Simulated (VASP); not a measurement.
# Zn3NiS4 (P-43m) in VASP: single point with PBE

Aim: the single point of Zn3NiS4 with PBE.

All numbers are computed with VASP 6.6.1; they aren't measurements. Logs are shortened: lines on timing, memory, paths and dates and some standing lists are left out, and cuts for length are marked.

### Step 1. The cell of the first run

The structure is cubic, space group P-43m (No. 215). Conventional cell: a = 5.410 Å, b = 5.410 Å, c = 5.410 Å, α = 90.00°, β = 90.00°, γ = 90.00°. Within 3.1 Å of Ni (site symmetry -43m) lie 4 S at 2.34 Å. Zn (site symmetry -42m) has 4 S at 2.34 Å within 3.1 Å. S (site symmetry 3m) has 1 Ni at 2.34 Å and 3 Zn at 2.34 Å within 3.1 Å.

### Step 2. Single point, PBE, collinear spin, ferromagnetic start

POSCAR

```
Zn3NiS4
1.0
    5.4100000000      0.0000000000      0.0000000000
    0.0000000000      5.4100000000      0.0000000000
    0.0000000000      0.0000000000      5.4100000000
Ni Zn S
1 3 4
Direct
    0.0000000000      0.0000000000      0.0000000000
    0.0000000000      0.5000000000      0.5000000000
    0.5000000000      0.0000000000      0.5000000000
    0.5000000000      0.5000000000      0.0000000000
    0.2500000000      0.2500000000      0.2500000000
    0.2500000000      0.7500000000      0.7500000000
    0.7500000000      0.2500000000      0.7500000000
    0.7500000000      0.7500000000      0.2500000000
```

INCAR.step1

```
SYSTEM = Zn3NiS4
ALGO = Normal ; EDIFF = 1E-6
ENCUT = 520 ; GGA = PE
GGA_COMPAT = .False. ; ISIF = 2
ISMEAR = -1 ; ISPIN = 2
LASPH = .True. ; LCHARG = .True.
LMAXMIX = 4 ; LORBIT = 11
LREAL = .False. ; LWAVE = .False.
MAGMOM = 2 0 0 0 0 0 0 0 ; NBANDS = 49
NEDOS = 2001 ; NELM = 200
PREC = Accurate ; SIGMA = 0.01
```

INCAR.step2

```
SYSTEM = Zn3NiS4
ALGO = Normal ; EDIFF = 1E-6
ENCUT = 520 ; GGA = PE
GGA_COMPAT = .False. ; ICHARG = 11
ISIF = 2 ; ISMEAR = 0
ISPIN = 2 ; LASPH = .True.
LCHARG = .False. ; LMAXMIX = 4
LORBIT = 11 ; LREAL = .False.
LWAVE = .False. ; MAGMOM = 2 0 0 0 0 0 0 0
NEDOS = 2001 ; NELM = 200
PREC = Accurate ; SIGMA = 0.01
```

KPOINTS

```
k-points
0
Gamma
  1 1 1
  0 0 0
```

Potentials or basis: VASP PAW PBE potentials, release 64 (Ni, Zn, S).

Started as:

```console
cat potpaw_PBE.64/Ni/POTCAR potpaw_PBE.64/Zn/POTCAR potpaw_PBE.64/S/POTCAR > POTCAR
cp INCAR.step1 INCAR
mpirun -np 1 vasp_std > vasp.out
cp INCAR.step2 INCAR
mpirun -np 1 vasp_std > vasp.out
```

OUTCAR:

```text
SYSTEM = Zn3NiS4
   EDIFF = 1E-6
   ENCUT = 520
   GGA = PE
   ICHARG = 11
   ISIF = 2
   ISMEAR = 0
   ISPIN = 2
   LASPH = .True.
   LORBIT = 11
   LREAL = .False.
   NELM = 200
   PREC = Accurate

 ion  position               nearest neighbor table
   1  0.000  0.000  0.000-   5 2.34   6 2.34   7 2.34   8 2.34
   2  0.000  0.500  0.500-   5 2.34   6 2.34   7 2.34   8 2.34
   3  0.500  0.000  0.500-   5 2.34   6 2.34   7 2.34   8 2.34
   4  0.500  0.500  0.000-   5 2.34   6 2.34   7 2.34   8 2.34
   5  0.250  0.250  0.250-   1 2.34   2 2.34   3 2.34   4 2.34
   6  0.250  0.750  0.750-   1 2.34   2 2.34   3 2.34   4 2.34
   7  0.750  0.250  0.750-   1 2.34   2 2.34   3 2.34   4 2.34
   8  0.750  0.750  0.250-   1 2.34   2 2.34   3 2.34   4 2.34

  LATTYP: Found a simple cubic cell.
 ALAT       =     5.4100000000

  Lattice vectors:

 A1 = (   5.4100000000,   0.0000000000,   0.0000000000)
 A2 = (   0.0000000000,   5.4100000000,   0.0000000000)
 A3 = (   0.0000000000,   0.0000000000,   5.4100000000)

Analysis of symmetry for initial positions (statically):
=====================================================================
 Subroutine PRICEL returns:
 Original cell was already a primitive cell.

 Routine SETGRP: Setting up the symmetry group for a
 simple cubic supercell.

 Subroutine GETGRP returns: Found 24 space group operations
 (whereof 24 operations were pure point group operations)
 out of a pool of 48 trial point group operations.

The static configuration has the point symmetry T_d .

Analysis of symmetry for dynamics (positions and initial velocities):
=====================================================================
 Subroutine PRICEL returns:
 Original cell was already a primitive cell.

 Routine SETGRP: Setting up the symmetry group for a
 simple cubic supercell.

 Subroutine GETGRP returns: Found 24 space group operations
 (whereof 24 operations were pure point group operations)
 out of a pool of 48 trial point group operations.

The dynamic configuration has the point symmetry T_d .

Analysis of structural, dynamic, and magnetic symmetry:
=====================================================================
 Subroutine PRICEL returns:
 Original cell was already a primitive cell.

 Routine SETGRP: Setting up the symmetry group for a
 simple cubic supercell.

 Subroutine GETGRP returns: Found 24 space group operations
[... 129 lines left out ...]

 Free energy of the ion-electron system (eV)
  ---------------------------------------------------
  ext. energy  EPLUGINS =         0.00000000
  ---------------------------------------------------
  free energy    TOTEN  =       -26.39780830 eV

  energy without entropy =      -26.39009519  energy(sigma->0) =      -26.39395174

 E-fermi :   3.7378     XC(G=0):  -9.4873

 val. band max:        3.0806223504   @ k =   0.0000   0.0000   0.0000
 cond. band min:       3.7408749680   @ k =   0.0000   0.0000   0.0000
 fundamental gap:      0.6602526176
 Fermi energy:         3.7378368191

 spin component 1

 k-point     1 :       0.0000    0.0000    0.0000
  band No.  band energies     occupation
      1     -10.5488      1.00000
      2      -9.3412      1.00000
      3      -9.3412      1.00000
      4      -9.3412      1.00000
      5      -4.0569      1.00000
      6      -4.0569      1.00000
[... 35 lines left out ...]
     42       6.7646      0.00000
     43       7.4123      0.00000
 Fermi energy:         3.7378368191

 spin component 2

 k-point     1 :       0.0000    0.0000    0.0000
  band No.  band energies     occupation
      1     -10.3470      1.00000
      2      -9.1071      1.00000
      3      -9.1071      1.00000
      4      -9.1071      1.00000
      5      -4.0124      1.00000
      6      -4.0124      1.00000
[... 35 lines left out ...]
     42       6.8667      0.00000
     43       7.6043      0.00000

------------------------ aborting loop because EDIFF is reached ----------------------------------------

  FORCE on cell =-STRESS in cart. coord.  units (eV):
  Direction    XX          YY          ZZ          XY          YZ          ZX
  --------------------------------------------------------------------------------------
  -------------------------------------------------------------------------------------
  Total        1.5438669      1.5438669      1.5438669     -0.0000000      0.0000000     -0.0000000
  in kB       15.6217122     15.6217122     15.6217122     -0.0000000      0.0000000     -0.0000000
  external PRESSURE =      15.6217122 kB  Pullay stress =       0.0000000 kB

 VOLUME and BASIS-vectors are now :
 -----------------------------------------------------------------------------
  energy-cutoff  :      520.00
  volume of cell :      158.34
      direct lattice vectors                 reciprocal lattice vectors
     5.410000000  0.000000000  0.000000000     0.184842884  0.000000000  0.000000000
     0.000000000  5.410000000  0.000000000     0.000000000  0.184842884  0.000000000
     0.000000000  0.000000000  5.410000000     0.000000000  0.000000000  0.184842884

 POSITION                                       TOTAL-FORCE (eV/Angst)
 -----------------------------------------------------------------------------------
      0.00000      0.00000      0.00000        -0.000000     -0.000000      0.000000
      0.00000      2.70500      2.70500        -0.000000     -0.000000      0.000000
      2.70500      0.00000      2.70500        -0.000000     -0.000000      0.000000
      2.70500      2.70500      0.00000        -0.000000     -0.000000      0.000000
      1.35250      1.35250      1.35250        -0.348369     -0.348369     -0.348369
      1.35250      4.05750      4.05750        -0.348369      0.348369      0.348369
      4.05750      1.35250      4.05750         0.348369     -0.348369      0.348369
      4.05750      4.05750      1.35250         0.348369      0.348369     -0.348369
 -----------------------------------------------------------------------------------
    total drift:                               -0.000000      0.000000     -0.000000

  FREE ENERGIE OF THE ION-ELECTRON SYSTEM (eV)
  ---------------------------------------------------
  free  energy   TOTEN  =       -26.3978082996 eV

  energy  without entropy=      -26.3900951859  energy(sigma->0) =      -26.39395174

 total charge

# of ion       s       p       d       tot
------------------------------------------
    1        0.340   0.382   8.306   9.028
    2        0.503   0.479   9.787  10.768
    3        0.503   0.479   9.787  10.768
    4        0.503   0.479   9.787  10.768
    5        1.272   2.495   0.000   3.767
    6        1.272   2.495   0.000   3.767
    7        1.272   2.495   0.000   3.767
    8        1.272   2.495   0.000   3.767
--------------------------------------------------
tot          6.938  11.797  37.666  56.401

 magnetization (x)

# of ion       s       p       d       tot
------------------------------------------
    1        0.000   0.031   0.961   0.993
    2       -0.009  -0.006   0.031   0.016
    3       -0.009  -0.006   0.031   0.016
    4       -0.009  -0.006   0.031   0.016
    5        0.006   0.164   0.000   0.171
    6        0.006   0.164   0.000   0.171
    7        0.006   0.164   0.000   0.171
    8        0.006   0.164   0.000   0.171
--------------------------------------------------
tot         -0.002   0.671   1.053   1.723
```

Run time: 56 s. Hardware: 1 thread of Intel Xeon 8481C, shared host; peak memory 0.28 GiB.

Results:

```yaml
Net_moment: 2.00 μB per cell
Site_moments: Ni +0.99; Zn +0.02; S +0.17 μB
Valence_electrons_inside_the_program's_atomic_spheres: Ni 9.03; Zn 10.77; S 3.77
```

Levels at points of the mesh, in eV from the valence-band top:
Spin up:
| k point | band 33 | band 34 | band 35 | band 36 | band 37 | band 38 | band 39 | band 40 |
| --- | --- | --- | --- | --- | --- | --- | --- | --- |
| (0.00, 0.00, 0.00) | -1.62 | 0.00 | 0.00 | 0.00 | 1.74 | 3.13 | 3.13 | 3.13 |
Spin down:
| k point | band 31 | band 32 | band 33 | band 34 | band 35 | band 36 |
| --- | --- | --- | --- | --- | --- | --- |
| (0.00, 0.00, 0.00) | -1.53 | -1.08 | -1.08 | 0.66 | 0.66 | 0.66 |

Caveat: the k points lie up to 1.16 Å⁻¹ apart, too coarse for converged energies, forces and pressures; a cell with one magnetic atom can't hold antiferromagnetic order, which such compounds often take.
